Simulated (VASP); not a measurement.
The system is Si2Sn.

```
Si Sn
1.0
     2.88297   -3.92426    0.00000
     2.88297    3.92426    0.00000
     0.00000    0.00000    2.84416
Si Sn
2 1
Direct
  0.50000 0.00000 0.00000
  0.00000 0.50000 0.00000
  0.50000 0.50000 0.50000
```

The cell was generated, and may not be a known phase.

| Item | Value |
| --- | --- |
| Program | VASP 6.6.1 |
| Task | relaxation of cell and atoms |
| Functional | PBE |
| Potentials or basis | VASP PAW PBE potentials, release 64 (Si, Sn_d) |
| Cutoff | 500 eV |
| k mesh | 4 × 4 × 7 |
| Occupations | gaussian, width 0.2 eV |
| Spin | no spin polarisation |

At the start: pressure 6.3 GPa; volume 21.45 Å³/atom.

Task: Where does the relaxation end?

Result: Over 9 steps the energy falls by 299.5 meV/atom and the volume is 22.24 Å³/atom (+3.7 %); space group Cmmm (No. 65, to 0.1 Å) before and after.

Step by step:
| step | energy change (eV) | largest force (eV/Å) | pressure (GPa) | volume (Å³) |
| --- | --- | --- | --- | --- |
| 1 | 0.0000 | 0.0000 | 6.28 | 64.35 |
| 2 | -0.4161 | 0.0000 | -2.32 | 72.30 |
| 3 | -0.4566 | 0.0000 | -4.48 | 75.56 |
| 4 | -0.7276 | 0.0000 | -3.71 | 72.54 |
| 5 | -0.7389 | 0.0000 | -3.19 | 71.71 |
| 6 | -0.8819 | 0.0000 | 1.46 | 65.50 |
| 7 | -0.8821 | 0.0000 | 1.22 | 65.72 |
| 8 | -0.8963 | 0.0000 | -0.02 | 67.08 |
| 9 | -0.8984 | 0.0000 | 0.28 | 66.71 |

Final structure:
```
Si Sn
1.0
     2.44762   -4.75794    0.00000
     2.44762    4.75794    0.00000
     0.00000    0.00000    2.86433
Si Sn
2 1
Direct
  0.50000 0.00000 0.00000
  0.00000 0.50000 0.00000
  0.50000 0.50000 0.50000
```

Run time: the PBE cell relaxation behind this (3 atoms in its input) needed 1.8 min of wall time on one MPI rank of Intel Xeon (Emerald Rapids). Launch command: `mpirun -np 1 vasp_std > vasp.out`. The host was shared, so the time is rough.
